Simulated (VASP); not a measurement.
The system is Ca.

```
Ca
1.0
     0.00000    2.80050    2.80050
     2.80050    0.00000    2.80050
     2.80050    2.80050    0.00000
Ca
1
Cartesian
  0.0000 0.0000 0.0000
```

- Program: VASP 6.6.1
- Task: relaxation of cell and atoms
- Functional: LDA
- Potentials or basis: VASP PAW LDA potentials, release 64 (Ca_sv)
- Cutoff: 500 eV
- k mesh: 10 × 10 × 10
- Occupations: gaussian, width 0.1 eV
- Spin: no spin polarisation

At the start: pressure -2.2 GPa; volume 43.93 Å³/atom.

Task: How do energy, volume and symmetry change on relaxing?

Result: Over 4 steps the energy falls by 44.5 meV/atom and the volume is 38.05 Å³/atom (-13.4 %); space group Fm-3m (No. 225, to 0.1 Å) before and after.

Step by step:
```csv
step,energy change (eV),largest force (eV/Å),pressure (GPa),volume (Å³)
1,0.0000,0.0000,-2.21,43.93
2,-0.0380,0.0000,-0.96,40.19
3,-0.0444,0.0000,-0.12,38.30
4,-0.0445,0.0000,0.01,38.05
```

Final structure:
```
CELL_PARAMETERS angstrom
0.00000 2.66965 2.66965
2.66965 0.00000 2.66965
2.66965 2.66965 0.00000
ATOMIC_POSITIONS crystal
Ca 0.00000 0.00000 0.00000
```

The LDA cell relaxation behind this took 72 s of wall time on one MPI rank of Intel Xeon (Emerald Rapids). Command: `mpirun -np 1 vasp_std > vasp.out`. The host was shared with other jobs.
